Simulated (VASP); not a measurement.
Input of a VASP 6.6.1 run:

The input INCAR:

```
SYSTEM = AgF
GGA = PE
ISMEAR = 0
SIGMA = 0.03
LWAVE = .False.
LCHARG = .False.
ISIF = 0
PREC = Accurate
LASPH = .True.
LREAL = Auto
ALGO = Normal
EDIFF = 1E-6
NELM = 120
GGA_COMPAT = .False.
ENCUT = 520
EFERMI = MIDGAP
NELMDL = -8
NBANDS = 19
ROPT = -0.00025 -0.00025
```

KPOINTS

```
k-points
0
Gamma
  1 1 1
```

Contents of POSCAR:

```
AgF
1.0
   11.0000000000      0.0000000000      0.0000000000
    0.0000000000     10.0000000000      0.0000000000
    0.0000000000      0.0000000000     10.0000000000
F Ag
1 1
Direct
    0.5780227300      0.4716800000      0.5457550000
    0.4243409100      0.5325200000      0.4650450000
```

Potentials or basis: VASP PAW PBE potentials, release 64 (F, Ag).

Run with:

```console
$ cat potpaw_PBE.64/F/POTCAR potpaw_PBE.64/Ag/POTCAR > POTCAR
$ mpirun -np 1 vasp_gam > vasp.out
```

Task: Predict the largest force.

Result: 0.480 eV/Å.

Task: What does it give for the gap between the frontier levels?

Result: 2.52 eV.

Forces in eV/Å, atoms in the order of the input:
```
F    0.411 -0.150  0.198
Ag  -0.411  0.150 -0.198
```

Caveat: the cell differs from its parent crystal (last atom moved by 0.04 Å along z).

Run time: the PBE single point behind this (2 atoms in its input) needed 1.7 min of wall time on one MPI rank of Intel Xeon Platinum 8259CL (Skylake/Cascade Lake). The host was shared with other jobs.
